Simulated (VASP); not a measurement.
Input of a VASP 6.6.1 run:

INCAR

```
SYSTEM = GdN
ALGO = Normal
EDIFF = 1E-7
ENCUT = 520
GGA = PE
ISIF = 2
ISMEAR = 0
ISPIN = 2
LASPH = .TRUE.
LCHARG = .FALSE.
LMAXMIX = 6
LORBIT = 11
LREAL = .FALSE.
LWAVE = .FALSE.
MAGMOM = 7 7 0 0
NBANDS = 35
NELM = 150
PREC = Accurate
SIGMA = 0.05
```

The input KPOINTS:

```
k-points
0
G
  10 10 6
  0 0 0
```

File POSCAR:

```
GdN
1.0
    4.0626592880      0.0000000000      0.0000000000
   -2.0313296440      3.5183661503      0.0000000000
    0.0000000000      0.0000000000      5.0658774164
Gd N
2 2
Direct
    0.6666666667      0.3333333333      0.0497796170
    0.3333333333      0.6666666667      0.5497796170
    0.6666666667      0.3333333333      0.5754203830
    0.3333333333      0.6666666667      0.0754203830
```

Potentials or basis: VASP PAW PBE potentials, release 64 (Gd, N).

Launch:

```sh
$ cat potpaw_PBE.64/Gd/POTCAR potpaw_PBE.64/N/POTCAR > POTCAR
$ mpirun -np 1 vasp_std > vasp.out
```

(1) Predict the net moment.

(2) Estimate the site moments.

(3) Estimate the largest force.

## Answers

(1) 14.00 μB per cell.

(2) Gd +6.80; N -0.07 μB.

(3) 0.006 eV/Å.

Run time: the PBE single point behind this (4 atoms in its input) took 40 min of wall time on one MPI rank of Intel Xeon Platinum 8488C (Sapphire Rapids). The host was shared with other jobs.
